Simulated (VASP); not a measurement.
# Ag (Pm-3m) in VASP: further runs

The runs below take Ag through electric field gradients, with PBE.

Everything below comes from runs of VASP 6.6.1. Logs are shortened: lines on timing, memory, paths and dates and some standing lists are left out, and cuts for length are marked.

### 1 The cell of the first run

It takes space group Pm-3m (No. 221, cubic). The conventional cell has a = 2.696 Å, b = 2.696 Å, c = 2.696 Å, α = 90.00°, β = 90.00°, γ = 90.00°. Ag (site symmetry m-3m) has 6 Ag at 2.70 Å within 3.6 Å.

### 2 Electric field gradients, PBE (volume scaled by 0.9405)

Contents of INCAR:

```
PREC     = Accurate       # precision mode
ENCUT    = 520            # plane-wave cutoff, eV
EDIFF    = 1E-8           # SCF threshold, eV
ISMEAR   = -1             # smearing method
SIGMA    = 0.05           # smearing width, eV
LREAL    = F              # projectors in reciprocal space
LASPH    = T              # aspherical terms in the spheres
NELM     = 60             # most SCF steps
ALGO     = Normal         # electronic algorithm
ISIF     = 2              # what is computed and relaxed
LWAVE    = F              # write WAVECAR
LCHARG   = F              # write CHGCAR
GGA      = PE             # functional
LEFG     = T            
NBANDS   = 12             # bands
```

Contents of KPOINTS:

```
Automatic mesh
0
Gamma
  12 12 12
```

Contents of POSCAR:

```
Ag
1.0
    2.6957643770      0.0000000000      0.0000000000
    0.0000000000      2.6957643770      0.0000000000
    0.0000000000      0.0000000000      2.6957643770
Ag
1
Direct
    0.0000000000      0.0000000000      0.0000000000
```

Potentials or basis: VASP PAW PBE potentials, release 64 (Ag).

Started as:

```console
$ cat potpaw_PBE.64/Ag/POTCAR > POTCAR
$ mpirun -np 1 vasp_std > vasp.out
```

OUTCAR:

```text
PREC = Accurate
   ENCUT = 520
   EDIFF = 1E-8
   ISMEAR = -1
   LREAL = F
   LASPH = T
   NELM = 60
   ISIF = 2
   GGA = PE

 ion  position               nearest neighbor table
   1  0.000  0.000  0.000-

  LATTYP: Found a simple cubic cell.
 ALAT       =     2.6957643770

  Lattice vectors:

 A1 = (   2.6957643770,   0.0000000000,   0.0000000000)
 A2 = (   0.0000000000,   2.6957643770,   0.0000000000)
 A3 = (   0.0000000000,   0.0000000000,   2.6957643770)

Analysis of symmetry for initial positions (statically):
=====================================================================
 Subroutine PRICEL returns:
 Original cell was already a primitive cell.

 Routine SETGRP: Setting up the symmetry group for a
 simple cubic supercell.

 Subroutine GETGRP returns: Found 48 space group operations
 (whereof 48 operations were pure point group operations)
 out of a pool of 48 trial point group operations.

The static configuration has the point symmetry O_h .

Analysis of symmetry for dynamics (positions and initial velocities):
=====================================================================
 Subroutine PRICEL returns:
 Original cell was already a primitive cell.

 Routine SETGRP: Setting up the symmetry group for a
 simple cubic supercell.

 Subroutine GETGRP returns: Found 48 space group operations
 (whereof 48 operations were pure point group operations)
 out of a pool of 48 trial point group operations.

The dynamic configuration has the point symmetry O_h .

 Subroutine INISYM returns: Found 48 space group operations
 (whereof 48 operations are pure point group operations),
 and found     1 'primitive' translations

----------------------------------------------------------------------------------------

                                     Primitive cell

  volume of cell :      19.5905

  direct lattice vectors                    reciprocal lattice vectors
     2.695764377  0.000000000  0.000000000     0.370952302  0.000000000  0.000000000
     0.000000000  2.695764377  0.000000000     0.000000000  0.370952302  0.000000000
     0.000000000  0.000000000  2.695764377     0.000000000  0.000000000  0.370952302

  length of vectors
     2.695764377  2.695764377  2.695764377     0.370952302  0.370952302  0.370952302

  position of ions in fractional coordinates (direct lattice)
     0.000000000  0.000000000  0.000000000

  ion indices of the primitive-cell ions
   primitive index   ion index
                 1           1

----------------------------------------------------------------------------------------

 KPOINTS: Automatic mesh

Automatic generation of k-mesh.
 Grid dimensions read from file:
 generate k-points for:   12   12   12

 Generating k-lattice:

  Cartesian coordinates                     Fractional coordinates (reciprocal lattice)
     0.030912692  0.000000000  0.000000000     0.083333333  0.000000000  0.000000000
     0.000000000  0.030912692  0.000000000     0.000000000  0.083333333  0.000000000
     0.000000000  0.000000000  0.030912692     0.000000000  0.000000000  0.083333333

  Length of vectors
     0.030912692  0.030912692  0.030912692

  Shift w.r.t. Gamma in fractional coordinates (k-lattice)
     0.000000000  0.000000000  0.000000000

 Subroutine IBZKPT returns following result:
 ===========================================

 Found     84 irreducible k-points:

 Following reciprocal coordinates:
            Coordinates               Weight
  0.000000  0.000000  0.000000      1.000000
  0.083333  0.000000  0.000000      6.000000
  0.166667  0.000000  0.000000      6.000000
  0.250000  0.000000  0.000000      6.000000
  0.333333  0.000000  0.000000      6.000000
  0.416667  0.000000  0.000000      6.000000
[... 16 lines left out ...]
  0.333333  0.333333  0.000000     12.000000
  0.416667  0.333333  0.000000     24.000000
 [... further k-points ...]
   k-points           NKPTS =     84   k-points in BZ     NKDIM =     84   number of bands    NBANDS=     12
   number of dos      NEDOS =    301   number of ions     NIONS =      1
   total plane-waves  NPLWV =   8000
   dimension x,y,z NGX =    20 NGY =   20 NGZ =   20
   dimension x,y,z NGXF=    40 NGYF=   40 NGZF=   40
   ions per type =               1
   NGX,Y,Z   is equivalent  to a cutoff of  12.33, 12.33, 12.33 a.u.
   NGXF,Y,Z  is equivalent  to a cutoff of  24.67, 24.67, 24.67 a.u.
 SYSTEM =  unknown system
   PREC   = accura    normal or accurate (medium, high low for compatibility)
   ISTART =      0    job   : 0-new  1-cont  2-samecut
   ICHARG =      2    charge: 1-file 2-atom 10-const
   ISPIN  =      1    spin polarized calculation?
   LNONCOLLINEAR =      F non collinear calculations
   LSORBIT =      F    spin-orbit coupling
   LASPH  =      T    aspherical Exc in radial PAW
   ENCUT  =  520.0 eV  38.22 Ry    6.18 a.u.   5.01  5.01  5.01*2*pi/ulx,y,z
   NELM   =     60;   NELMIN=  2; NELMDL= -5     # of ELM steps
   EDIFF  = 0.1E-07   stopping-criterion for ELM
   LREAL  =      F    real-space projection
   EDIFFG = 0.1E-06   stopping-criterion for IOM
   NSW    =      0    number of steps for IOM
   IBRION =     -1    ionic relax: 0-MD 1-quasi-New 2-CG
   NFREE  =      0    steps in history (QN), initial steepest desc. (CG)
   ISIF   =      2    stress and relaxation
   ISYM   =      2    0-nonsym 1-usesym 2-fastsym
   POTIM  = 0.5000    time-step for ionic-motion
   TEBEG  =    0.0;   TEEND  =   0.0 temperature during run
   PSTRESS=    0.0 pullay stress
   NELECT =      11.0000    total number of electrons
   NUPDOWN=      -1.0000    fix difference up-down
   EMIN   =  10.00;   EMAX   =-10.00  energy-range for DOS
   EFERMI =   0.00;   METHOD = LEGACY
   ISMEAR =    -1;   SIGMA  =   0.05  broadening in eV -4-tet -1-fermi 0-gaus
   EFERMI_NEDOS =   21; number of points for ismear=-14 and -15
   IALGO  =     38    algorithm
   IMIX   =      4    mixing-type and parameters
     AMIX     =   0.40;   BMIX     =  1.00
     AMIX_MAG =   1.60;   BMIX_MAG =  1.00
  volume/ion in A,a.u.               =      19.59       132.20
  Fermi-wavevector in a.u.,A,eV,Ry     =   1.350591  2.552247 24.818327  1.824096
  Thomas-Fermi vector in A             =   2.478083
   LORBIT       =      0    0 simple, 1 ext, 2 COOP (PROOUT), +10 PAW based schemes
   GGA     = PE    functional components
[... 5 lines left out ...]
 non-spin polarized calculation
  energy-cutoff  :      520.00
  volume of cell :       19.59
 maximum number of plane-waves:       552
   NGX = 11   NGY = 11   NGZ = 11

 number of electron      10.9999990 magnetization

 Free energy of the ion-electron system (eV)
  ---------------------------------------------------
  ext. energy  EPLUGINS =         0.00000000
  ---------------------------------------------------
  free energy    TOTEN  =        -2.36922219 eV

  energy without entropy =       -2.36596090  energy(sigma->0) =       -2.36759154

 E-fermi :   6.5810     XC(G=0): -11.3062

 val. band max:        6.5152119984   @ k =   0.4167   0.1667   0.1667
 cond. band min:       6.5990298767   @ k =   0.5000   0.0833   0.0833
 fundamental gap:      0.0838178783
 Fermi energy:         6.5810290908

 k-point     1 :       0.0000    0.0000    0.0000
  band No.  band energies     occupation
      1      -0.1207      2.00000
      2       0.6022      2.00000
      3       0.6022      2.00000
      4       3.8031      2.00000
      5       3.8031      2.00000
      6       3.8031      2.00000
      7      20.9455      0.00000
      8      20.9455      0.00000
      9      20.9455      0.00000
     10      26.2834      0.00000
     11      26.2834      0.00000
     12      26.7298      0.00000

 k-point     2 :       0.0833    0.0000    0.0000
  band No.  band energies     occupation
      1       0.0351      2.00000
      2       0.6231      2.00000
      3       0.7169      2.00000
      4       3.7256      2.00000
      5       3.7256      2.00000
      6       3.8094      2.00000
      7      19.4906      0.00000
      8      21.1923      0.00000
      9      21.1923      0.00000
     10      26.1083      0.00000
     11      26.5069      0.00000
     12      28.1781      0.00000
[... 316 lines left out ...]
 k-point    24 :       0.4167    0.3333    0.0000
  band No.  band energies     occupation
      1       1.0678      2.00000
      2       1.3037      2.00000
      3       2.9567      2.00000
      4       3.1580      2.00000
      5       3.5009      2.00000
      6       7.4105      0.00000
      7      11.2956      0.00000
      8      16.4726      0.00000
      9      19.7083      0.00000
     10      26.9929      0.00000
     11      29.0339      0.00000
     12      29.5530      0.00000

 [... further k-points ...]

------------------------ aborting loop because EDIFF is reached ----------------------------------------

  FORCE on cell =-STRESS in cart. coord.  units (eV):
  Direction    XX          YY          ZZ          XY          YZ          ZX
  --------------------------------------------------------------------------------------
  -------------------------------------------------------------------------------------
  Total        0.5732785      0.5732785      0.5732785      0.0000000      0.0000000     -0.0000000
  in kB       46.8846220     46.8846220     46.8846220      0.0000000      0.0000000     -0.0000000
  external PRESSURE =      46.8846220 kB  Pullay stress =       0.0000000 kB

 VOLUME and BASIS-vectors are now :
 -----------------------------------------------------------------------------
  energy-cutoff  :      520.00
  volume of cell :       19.59
      direct lattice vectors                 reciprocal lattice vectors
     2.695764377  0.000000000  0.000000000     0.370952302  0.000000000  0.000000000
     0.000000000  2.695764377  0.000000000     0.000000000  0.370952302  0.000000000
     0.000000000  0.000000000  2.695764377     0.000000000  0.000000000  0.370952302

 POSITION                                       TOTAL-FORCE (eV/Angst)
 -----------------------------------------------------------------------------------
      0.00000      0.00000      0.00000         0.000000      0.000000      0.000000
 -----------------------------------------------------------------------------------
    total drift:                                0.000000      0.000000      0.000000

  FREE ENERGIE OF THE ION-ELECTRON SYSTEM (eV)
  ---------------------------------------------------
  free  energy   TOTEN  =        -2.3692221936 eV

  energy  without entropy=       -2.3659608959  energy(sigma->0) =       -2.36759154

 Electric field gradients (V/A^2)
---------------------------------------------------------------------
 ion       V_xx      V_yy      V_zz      V_xy      V_xz      V_yz
---------------------------------------------------------------------
   1      -0.000     0.000     0.000    -0.000    -0.000     0.000
---------------------------------------------------------------------

 Electric field gradients after diagonalization (V/A^2)
 (convention: |V_zz| > |V_xx| > |V_yy|)
----------------------------------------------------------------------
 ion       V_xx      V_yy      V_zz     asymmetry (V_yy - V_xx)/ V_zz
----------------------------------------------------------------------
   1       0.000    -0.000     0.000      -0.816
----------------------------------------------------------------------

           NMR quadrupolar parameters

 Cq : quadrupolar parameter    Cq=e*Q*V_zz/h
 eta: asymmetry parameters     (V_yy - V_xx)/ V_zz
 Q  : nuclear electric quadrupole moment in mb (millibarn)
----------------------------------------------------------------------
 ion       Cq(MHz)       eta       Q (mb)
----------------------------------------------------------------------
   1       0.000      -0.816       1.000
----------------------------------------------------------------------
```

It took 10 s on 1 thread of Intel Xeon 6975P-C (Granite Rapids), shared host; peak memory 0.13 GiB.

Results:

```
Free energy : -2.3692 eV
Pressure    : 4.7 GPa
```

Caveat: without QUAD_EFG the Cq values of the log hold for a quadrupole moment of 1 mb, not for the nuclei.

### 3 Electric field gradients, PBE (volume scaled by 0.97)

Contents of INCAR:

```
ALGO = Normal
EDIFF = 1E-8
ENCUT = 520
GGA = PE
ISIF = 2
ISMEAR = -1
LASPH = T
LCHARG = F
LEFG = T
LREAL = F
LWAVE = F
NBANDS = 12
NELM = 60
PREC = Accurate
SIGMA = 0.05
```

Contents of KPOINTS:

```
k-points
0
Gamma
  12 12 12
```

Contents of POSCAR:

```
Ag
1.0
    2.7236600968      0.0000000000      0.0000000000
    0.0000000000      2.7236600968      0.0000000000
    0.0000000000      0.0000000000      2.7236600968
Ag
1
Direct
    0.0000000000      0.0000000000      0.0000000000
```

Potentials or basis: VASP PAW PBE potentials, release 64 (Ag).

Started as:

```console
$ cat potpaw_PBE.64/Ag/POTCAR > POTCAR
$ mpirun -np 1 vasp_std > vasp.out
```

OUTCAR:

```text
EDIFF = 1E-8
   ENCUT = 520
   GGA = PE
   ISIF = 2
   ISMEAR = -1
   LASPH = T
   LREAL = F
   NELM = 60
   PREC = Accurate

 ion  position               nearest neighbor table
   1  0.000  0.000  0.000-

  LATTYP: Found a simple cubic cell.
 ALAT       =     2.7236600968

  Lattice vectors:

 A1 = (   2.7236600968,   0.0000000000,   0.0000000000)
 A2 = (   0.0000000000,   2.7236600968,   0.0000000000)
 A3 = (   0.0000000000,   0.0000000000,   2.7236600968)

Analysis of symmetry for initial positions (statically):
=====================================================================
 Subroutine PRICEL returns:
 Original cell was already a primitive cell.

 Routine SETGRP: Setting up the symmetry group for a
 simple cubic supercell.

 Subroutine GETGRP returns: Found 48 space group operations
 (whereof 48 operations were pure point group operations)
[... 538 lines left out ...]
  external PRESSURE =      20.8075196 kB  Pullay stress =       0.0000000 kB

 VOLUME and BASIS-vectors are now :
 -----------------------------------------------------------------------------
  energy-cutoff  :      520.00
  volume of cell :       20.20
      direct lattice vectors                 reciprocal lattice vectors
     2.723660097  0.000000000  0.000000000     0.367153009  0.000000000  0.000000000
     0.000000000  2.723660097  0.000000000     0.000000000  0.367153009  0.000000000
     0.000000000  0.000000000  2.723660097     0.000000000  0.000000000  0.367153009

 POSITION                                       TOTAL-FORCE (eV/Angst)
 -----------------------------------------------------------------------------------
      0.00000      0.00000      0.00000         0.000000      0.000000      0.000000
 -----------------------------------------------------------------------------------
    total drift:                                0.000000      0.000000      0.000000

  FREE ENERGIE OF THE ION-ELECTRON SYSTEM (eV)
  ---------------------------------------------------
  free  energy   TOTEN  =        -2.3823328607 eV

  energy  without entropy=       -2.3790808978  energy(sigma->0) =       -2.38070688

 Electric field gradients (V/A^2)
---------------------------------------------------------------------
 ion       V_xx      V_yy      V_zz      V_xy      V_xz      V_yz
---------------------------------------------------------------------
   1      -0.000    -0.000    -0.000    -0.000    -0.000    -0.000
---------------------------------------------------------------------

 Electric field gradients after diagonalization (V/A^2)
 (convention: |V_zz| > |V_xx| > |V_yy|)
----------------------------------------------------------------------
 ion       V_xx      V_yy      V_zz     asymmetry (V_yy - V_xx)/ V_zz
----------------------------------------------------------------------
   1      -0.000    -0.000    -0.000      -0.198
----------------------------------------------------------------------

           NMR quadrupolar parameters

 Cq : quadrupolar parameter    Cq=e*Q*V_zz/h
 eta: asymmetry parameters     (V_yy - V_xx)/ V_zz
 Q  : nuclear electric quadrupole moment in mb (millibarn)
----------------------------------------------------------------------
 ion       Cq(MHz)       eta       Q (mb)
----------------------------------------------------------------------
   1      -0.000      -0.198       1.000
----------------------------------------------------------------------
```

OSZICAR:

```text
N       E                     dE             d eps       ncg     rms          rms(c)
DAV:   1     0.528031076254E+02    0.52803E+02   -0.53974E+03  2032   0.808E+02
DAV:   2    -0.171239482250E+01   -0.54516E+02   -0.51681E+02  2324   0.187E+02
DAV:   3    -0.258190345959E+01   -0.86951E+00   -0.86889E+00  2336   0.256E+01
DAV:   4    -0.258496197333E+01   -0.30585E-02   -0.30584E-02  2264   0.156E+00
DAV:   5    -0.258499172986E+01   -0.29757E-04   -0.29756E-04  2392   0.143E-01    0.407E+00
DAV:   6    -0.239089847303E+01    0.19409E+00   -0.78912E-01  2184   0.778E+00    0.276E+00
DAV:   7    -0.238479926062E+01    0.60992E-02   -0.61083E-03  2256   0.738E-01    0.158E+00
DAV:   8    -0.238231616058E+01    0.24831E-02   -0.87901E-04  2224   0.222E-01    0.578E-02
DAV:   9    -0.238232690586E+01   -0.10745E-04   -0.11222E-05  2268   0.244E-02    0.137E-02
DAV:  10    -0.238233322841E+01   -0.63226E-05   -0.52118E-06  2268   0.200E-02    0.319E-03
DAV:  11    -0.238233289265E+01    0.33577E-06   -0.12947E-07  2248   0.295E-03    0.664E-04
DAV:  12    -0.238233285836E+01    0.34287E-07   -0.80555E-09  2212   0.673E-04    0.652E-05
DAV:  13    -0.238233286070E+01   -0.23381E-08   -0.24071E-10  1184   0.129E-04
   1 F= -.23823329E+01 E0= -.23807069E+01  d E =-.325196E-02
```

stdout:

```text
POSCAR found type information on POSCAR Ag
 POSCAR found :  1 types and       1 ions
 scaLAPACK will be used
 LDA part: xc-table for (Slater+PW92), standard interpolation
 POSCAR, INCAR and KPOINTS ok, starting setup
 FFT: planning ... GRIDC
 FFT: planning ... GRID_SOFT
 FFT: planning ... GRID
 WAVECAR not read
 entering main loop
ion   1
```

Wall time 10 s (1 thread of Intel Xeon 6975P-C (Granite Rapids), shared host); peak memory 0.13 GiB.

Results:

- Free energy: -2.3823 eV
- Pressure: 2.1 GPa

Levels at points of the mesh, in eV from the Fermi level:
| k point | band 3 | band 4 | band 5 | band 6 | band 7 | band 8 |
| --- | --- | --- | --- | --- | --- | --- |
| (0.00, 0.00, 0.00) | -5.83 | -2.79 | -2.79 | -2.79 | 14.13 | 14.13 |
| (0.50, 0.00, 0.00) | -3.77 | -3.77 | -2.70 | -0.55 | 1.76 | 17.11 |
| (0.50, 0.50, 0.00) | -3.60 | -3.60 | -2.00 | 3.89 | 3.89 | 7.63 |
| (0.50, 0.50, 0.50) | -5.27 | -1.94 | -1.94 | 8.60 | 8.60 | 8.60 |

Caveat: without QUAD_EFG the Cq values of the log hold for a quadrupole moment of 1 mb, not for the nuclei.
